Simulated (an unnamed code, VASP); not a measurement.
PbSe: VASP beside the unnamed code

```
CELL_PARAMETERS angstrom
0.00000 3.42320 3.42320
3.42320 0.00000 3.42320
3.42320 3.42320 0.00000
ATOMIC_POSITIONS crystal
Pb 0.00000 0.00000 0.00000
Se 0.25000 0.25000 0.25000
```

Alike in both runs: task single point; functional HF; k mesh 4 × 4 × 4; no spin polarisation.

|  | VASP | unnamed code |
| --- | --- | --- |
| version | VASP 6.6.1 | unnamed code |
| potentials or method | VASP PAW PBE potentials, release 64 (Pb_d, Se) | plane waves, PAW |
| plane-wave cutoff (eV) | 520 | 420 |
| occupations | gaussian, width 0.01 eV | fixed |
| valence electrons in the cell | 20 | 30 |

The unnamed code gave:

- gap on the k mesh at the Fermi level (eV): 5.32
- pressure (GPa): 3.5

Question: What did VASP give for the same quantities?

Answer: gap on the k mesh at the Fermi level (eV): 5.49; pressure (GPa): 3.0.

VASP's potentials were made for PBE, not for HF. VASP's potentials hold 20 valence electrons a cell and the unnamed code's 30, so a difference there can come from the potentials and not from the codes. The unnamed code's warnings: stress exchange threshold loose, stress scf threshold loose.

Spin-orbit coupling is off throughout.

How long it took:

- unnamed code: 63 s of wall time on 2 threads of an Arm Neoverse V1, started by `dft run input.yaml --threads 2 --pin off --max-ram 2211MiB --backend cpu --events-out ev --progress --plain --runs-dir out`.

Each time is that of a single run on a host shared with other jobs, which can slow it. A run may also have computed things that aren't shown. The unnamed code was a development build.
